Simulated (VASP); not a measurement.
Here is a VASP 6.6.1 calculation.

POSCAR

```
Mn
1.0
    0.0000000000      2.4475242823      2.4475242823
    2.4475242823      0.0000000000      2.4475242823
    2.4475242823      2.4475242823      0.0000000000
Mn
2
Direct
    0.1250000000      0.1250000000      0.1250000000
    0.8750000000      0.8750000000      0.8750000000
```

Contents of INCAR.step1:

```
ALGO = Normal
EDIFF = 1E-4
ENCUT = 520
GGA = PE
ISMEAR = -1
LASPH = T
LCHARG = F
LREAL = F
LWAVE = T
NBANDS = 20
NELM = 100
PREC = Accurate
SIGMA = 0.1
```

The input INCAR.step2:

```
ALGO = Normal
EDIFF = 1E-6
ENCUT = 520
ISIF = 2
ISMEAR = -1
ISTART = 1
LASPH = T
LCHARG = F
LMIXTAU = T
LREAL = F
LWAVE = F
METAGGA = R2SCAN
NBANDS = 20
NELM = 100
PREC = Accurate
SIGMA = 0.1
```

Contents of KPOINTS:

```
k-points
0
Gamma
  13 13 13
```

Potentials or basis: VASP PAW PBE potentials, release 64 (Mn_pv).

The run is started by

```bash
$ cat potpaw_PBE.64/Mn_pv/POTCAR > POTCAR
$ cp INCAR.step1 INCAR
$ mpirun -np 1 vasp_std > vasp.out
$ cp INCAR.step2 INCAR
$ mpirun -np 1 vasp_std > vasp.out
```

(1) What does it give for the band gap on the k mesh?

(2) Estimate the pressure.

Results:

(1) zero (band 13 reaches 6.82 eV, above the bottom of band 14 at 6.22 eV).

(2) 0.9 GPa.

Caveat: the PAW data sets were made with another functional, which shifts forces and pressure a little; the run has no spin polarisation.

The r2SCAN single point behind this (2 atoms in its input) took 6.3 min of wall time on one MPI rank of AMD EPYC 7R13. The host was shared, so the time is rough.
